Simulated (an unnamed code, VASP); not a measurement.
# NbTe: VASP beside the unnamed code

Contents of INCAR:

```
SYSTEM = NbTe
PREC = Accurate
ENCUT = 520
EDIFF = 1E-7
ISMEAR = -1
SIGMA = 0.05
LREAL = .False.
LASPH = .True.
NELM = 100
ALGO = Normal
ISIF = 2
LWAVE = .False.
LCHARG = .False.
GGA = PE
NBANDS = 16
```

Contents of KPOINTS:

```
Automatic mesh
0
Gamma
  6 6 5
  0 0 0
```

The input POSCAR:

```
NbTe
1.0
    3.7091313591      0.0000000000      0.0000000000
   -1.8545706879      3.2122059000      0.0000000000
    0.0000000000      0.0000000000      3.7003567834
Nb Te
1 1
Direct
    0.0207000000      0.0233400000      0.5054400000
    0.7004400000      0.3317300000      0.9915500000
```

Input for the unnamed code:

```yaml
crystal:
  lattice:
    - [3.7091313591162955, 0.0, 0.0]
    - [-1.8545706878776307, 3.2122059000232985, 0.0]
    - [0.0, 0.0, 3.7003567833822606]
  atoms:
    - { symbol: Nb, position: [0.0207, 0.02334, 0.50544] }
    - { symbol: Te, position: [0.70044, 0.33173, 0.99155] }
basis:
  ecutwfc: 540.0
  xc_grid: 2
kpoints:
  mp_grid:
    grid: [6, 6, 5]
hamiltonian:
  xc: pbe
scf:
  convergence:
    dr2_threshold: 1.0e-09
  occupations:
    method: fermi_dirac
    width: 0.05
output:
  forces: true
  stress: true
```

Alike in both runs: task single point; functional PBE; k mesh 6 × 6 × 5; occupations fermi-dirac, width 0.05 eV; no spin polarisation.

|  | VASP | unnamed code |
| --- | --- | --- |
| version | VASP 6.6.1 | unnamed code |
| potentials or method | VASP PAW PBE potentials, release 64 (Nb_sv, Te), cutoff 520 eV | plane waves, PAW |
| valence electrons in the cell | 19 | 29 |

```tsv
	VASP	unnamed code	unnamed code less VASP
pressure (GPa)	-0.5	-0.2	+0.22
traceless stress, the component that is largest in VASP (GPa)	-2.22	-2.24	-0.021
rms of the force components (eV/Å)	0.777	0.780	+0.0033
```

Atom by atom the forces differ by 0.003 eV/Å (rms over components). With one functional, cell and mesh, what is left measures potentials, basis and numerics. VASP's potentials hold 19 valence electrons a cell and the unnamed code's 29, so a difference there can come from the potentials and not from the codes. The unnamed code's warnings: stress scf threshold loose.

Spin-orbit coupling is off throughout.
